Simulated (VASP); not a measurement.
A run of VASP 6.6.1:

The input INCAR:

```
PREC = Accurate ; ENCUT = 600
EDIFF = 1E-6 ; ISMEAR = 0
SIGMA = 0.01 ; LREAL = F
LASPH = T ; NELM = 60
ALGO = Normal ; ISIF = 3
LWAVE = F ; LCHARG = F
IBRION = 2 ; NSW = 80
EDIFFG = -0.01
```

Contents of KPOINTS:

```
regular mesh
0
Gamma
  4 4 4
```

The input POSCAR:

```
BaSrI4
1.0
    5.8070900000      0.0000000000      0.0000000000
    0.0000000000      5.8070900000      0.0000000000
    0.0000000000      0.0000000000      8.2510300000
Ba Sr I
1 1 4
Direct
    0.5000000000      0.5000000000      0.0000000000
    0.0000000000      0.0000000000      0.5000000000
    0.0000000000      0.5000000000      0.2579400000
    0.5000000000      0.0000000000      0.2579400000
    0.0000000000      0.5000000000      0.7420600000
    0.5000000000      0.0000000000      0.7420600000
```

Potentials or basis: VASP PAW LDA potentials, release 64 (Ba_sv, Sr_sv, I).

The run is started by

```console
$ cat potpaw_LDA.64/Ba_sv/POTCAR potpaw_LDA.64/Sr_sv/POTCAR potpaw_LDA.64/I/POTCAR > POTCAR
$ mpirun -np 1 vasp_std > vasp.out
```

Hardware: 1 thread of Oxide Virtual Turin-like Processor, with other jobs on the host.

Question: Estimate the wall time of this run.

Answer: Wall time 26 min on 1 thread of Oxide Virtual Turin-like Processor (shared host), peak memory 0.43 GiB. Counts: scf iterations 57, k points 18, ion steps 8.
